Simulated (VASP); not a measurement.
Au:

```
Au
1.0
     2.87792    0.00000    0.00000
     1.43896    2.49236    0.00000
     1.43896    0.83079    2.34982
Au
1
Direct
  0.00000 0.00000 0.00000
```

```yaml
Program: VASP 6.6.1
Task: relaxation of volume and atoms at fixed shape
Functional: LDA
Potentials_or_basis: VASP PAW LDA potentials, release 64 (Au)
Cutoff: 500 eV
k_mesh: 9 × 9 × 9
Occupations: methfessel-paxton, width 0.1 eV
Spin: no spin polarisation
```

At the start: pressure -2.7 GPa; volume 16.85 Å³/atom.

Q: How do energy, volume and symmetry change on relaxing?

A: Over 3 steps the energy falls by 2.0 meV/atom and the volume is 16.62 Å³/atom (-1.4 %); space group Fm-3m (No. 225, to 0.1 Å) before and after.

Step by step:
| step | energy change (eV) | largest force (eV/Å) | pressure (GPa) | volume (Å³) |
| --- | --- | --- | --- | --- |
| 1 | 0.0000 | 0.0000 | -2.66 | 16.85 |
| 2 | 0.0053 | 0.0000 | 5.56 | 16.18 |
| 3 | -0.0020 | 0.0000 | -0.03 | 16.62 |

Final structure:
```
CELL_PARAMETERS angstrom
2.86442 0.00000 0.00000
1.43221 2.48066 0.00000
1.43221 0.82689 2.33879
ATOMIC_POSITIONS crystal
Au 0.00000 0.00000 0.00000
```

Time and hardware: the LDA cell relaxation behind this took 7.8 s (wall time) on one MPI rank of Intel Xeon 8481C. The command was `mpirun -np 1 vasp_std > vasp.out`. The host was shared, so the time is rough.
